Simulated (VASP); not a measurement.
## TmB3Au: relaxation of cell and atoms with PBE

The system is TmB3Au.

```xyz
10
Lattice="2.7003 1.5590 4.3265 -2.7003 1.5590 4.3265 0.0000 -3.1180 4.3265" Properties=species:S:1:pos:R:3 pbc="T T T"
Tm    0.0000    0.0000    3.2449
Tm    0.0000    0.0000    9.7346
B     0.2176    1.5590    7.5714
B    -1.4590   -0.5910    7.5714
B     1.2413   -0.9680    7.5714
B    -0.2176   -1.5590    5.4081
B     1.4590    0.5910    5.4081
B    -1.2413    0.9680    5.4081
Au    0.0000    0.0000    0.0000
Au    0.0000    0.0000    6.4898
```

The cell was generated, and may not be a known phase.

```json
{"Program": "VASP 6.6.1", "Task": "relaxation of cell and atoms", "Functional": "PBE", "Potentials or basis": "VASP PAW PBE potentials, release 64 (Tm_3, B, Au), 4f in core", "Cutoff": "500 eV", "k mesh": "4 × 4 × 4", "Occupations": "gaussian, width 0.2 eV", "Spin": "no spin polarisation", "Dipole correction": "no", "Further INCAR settings": "ALGO = Normal; EDIFF = 1e-07; IBRION = 2; EDIFFG = -0.08; NSW = 36; ISIF = 3"}
```

- Relaxed volume: 14.26 Å³/atom
- Relaxed cell: a = 5.529 Å, b = 5.529 Å, c = 5.529 Å, α = 69.24°, β = 69.24°, γ = 69.24°
- Space group after relaxing (to 0.1 Å): R-3c (No. 167)
- Energy gained by relaxing: 816.5 meV/atom
- Ionic steps: 17
- Pressure after relaxing: 0.1 GPa
- Largest force after relaxing: 0.018 eV/Å
- Band gap on the k mesh: zero (bands 29 and 30 overlap by 0.69 eV)

Forces on the atoms (eV/Å):
```
Tm   0.000  0.000  0.000
Tm   0.000  0.000  0.000
B   -0.018  0.000  0.000
B    0.009 -0.016  0.000
B    0.009  0.016  0.000
B    0.018  0.000  0.000
B   -0.009  0.016  0.000
B   -0.009 -0.016  0.000
Au   0.000  0.000  0.000
Au   0.000  0.000  0.000
```

Stress tensor (GPa, compression positive):
```
0.00 0.00 0.00
0.00 0.00 0.00
0.00 0.00 0.32
```

The path:
| step | energy change (eV) | largest force (eV/Å) | pressure (GPa) | volume (Å³) |
| --- | --- | --- | --- | --- |
| 1 | 0.0000 | 0.8449 | 72.15 | 109.28 |
| 2 | -2.3238 | 0.3502 | -18.67 | 207.01 |
| 3 | -6.9430 | 0.4863 | -1.80 | 151.02 |
| 4 | -6.9517 | 0.4924 | -0.75 | 149.68 |
| 5 | -6.9525 | 0.4966 | -0.03 | 148.79 |
| 6 | -7.0280 | 0.5191 | -0.05 | 148.58 |
| 7 | -7.2813 | 0.5523 | -0.21 | 147.92 |
| 8 | -7.8172 | 0.4004 | -0.68 | 146.44 |
| 9 | -7.7891 | 0.9716 | -0.03 | 142.83 |
| 10 | -8.0842 | 0.0148 | -0.86 | 145.10 |
| 11 | -8.1006 | 0.1830 | -0.81 | 144.65 |
| 12 | -8.0853 | 0.2539 | 2.10 | 139.78 |
| 13 | -8.1401 | 0.2089 | 0.39 | 142.41 |
| 14 | -8.1564 | 0.0617 | -1.35 | 144.31 |
| 15 | -8.1575 | 0.0877 | -1.01 | 143.93 |
| 16 | -8.1620 | 0.0239 | 0.84 | 141.78 |
| 17 | -8.1649 | 0.0180 | 0.11 | 142.60 |

Final structure:
```xyz
10
Lattice="3.1409 1.8134 4.1726 -3.1409 1.8134 4.1726 0.0000 -3.6268 4.1726" Properties=species:S:1:pos:R:3 pbc="T T T"
Tm    0.0000    0.0000    3.1295
Tm    0.0000    0.0000    9.3884
B     0.6225    1.8134    7.3021
B    -1.8817   -0.3676    7.3021
B     1.2592   -1.4458    7.3021
B    -0.6225   -1.8134    5.2158
B     1.8817    0.3676    5.2158
B    -1.2592    1.4458    5.2158
Au    0.0000    0.0000    0.0000
Au    0.0000    0.0000    6.2590
```

Levels at points of the mesh, in eV from the Fermi level:
```
           k point  band 26  band 27  band 28  band 29  band 30  band 31  band 32  band 33
(0.00, 0.00, 0.00)    -1.87    -1.17    -0.90    -0.90    -0.57    -0.14     1.35     1.35
(0.50, 0.00, 0.00)    -1.57    -0.91    -0.91    -0.05    -0.05     0.79     0.79     1.59
(0.50, 0.50, 0.00)    -1.20    -0.45    -0.43    -0.32    -0.06     0.36     0.66     0.84
(0.50, 0.50, 0.50)    -0.82    -0.82    -0.82     0.12     0.12     0.81     0.81     0.81
```

Run time: 9.9 min on 1 thread of Intel(R) Xeon(R) 6975P-C (Granite Rapids), with other jobs on the host, peak memory 0.26 GiB.

Caveat: the volume moved by over 15 % at a fixed basis, so the end points are rough; spin-orbit coupling is left out, which moves the levels of the heavy elements; the 4f electrons are frozen in the core, so they carry no moment and show no levels. Spin polarisation is off, so any magnetic state and its effect on volume and gap are missing.
